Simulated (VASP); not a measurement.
A run of VASP 6.6.1 is set up as follows.

File INCAR:

```
PREC = Accurate
ENCUT = 500
EDIFF = 1E-6
ISMEAR = 0
SIGMA = 0.1
LREAL = F
LASPH = T
NELM = 200
ALGO = Normal
ISIF = 2
LWAVE = F
LCHARG = F
ISPIN = 2
MAGMOM = 3.77 3.77 -0.14 -0.14
LORBIT = 11
LMAXMIX = 4
GGA = PE
NBANDS = 30
GGA_COMPAT = F
```

File KPOINTS:

```
Automatic mesh
0
Gamma
  3 3 1
```

POSCAR

```
MnSb
1.0
    4.1299978706      0.0000000000      0.0000000000
   -2.0649989353      3.5766830735      0.0000000000
    0.0000000000      0.0000000000      5.8000000000
Mn Sb
2 2
Direct
    0.0000000000      0.0000000000      0.0000000000
    0.0000000000      0.0000000000      0.5000000000
    0.3333333333      0.6666666667      0.2500000000
    0.6666666667      0.3333333333      0.7500000000
```

Potentials or basis: VASP PAW PBE potentials, release 64 (Mn_pv, Sb).

Launch:

```sh
$ cat potpaw_PBE.64/Mn_pv/POTCAR potpaw_PBE.64/Sb/POTCAR > POTCAR
$ mpirun -np 1 vasp_std > vasp.out
```

(1) Predict the pressure.

(2) Estimate the site moments.

(3) Predict the net moment.

Results:

(1) -3.1 GPa.

(2) Mn +3.52; Sb -0.09 μB.

(3) 7.08 μB per cell.

Caveat: the k points lie up to 1.08 Å⁻¹ apart, too coarse for converged energies, forces and pressures.

The PBE single point behind this (4 atoms in its input) needed 32 s of wall time on one MPI rank of Intel Xeon 8259CL. The host was shared, so the time is rough.
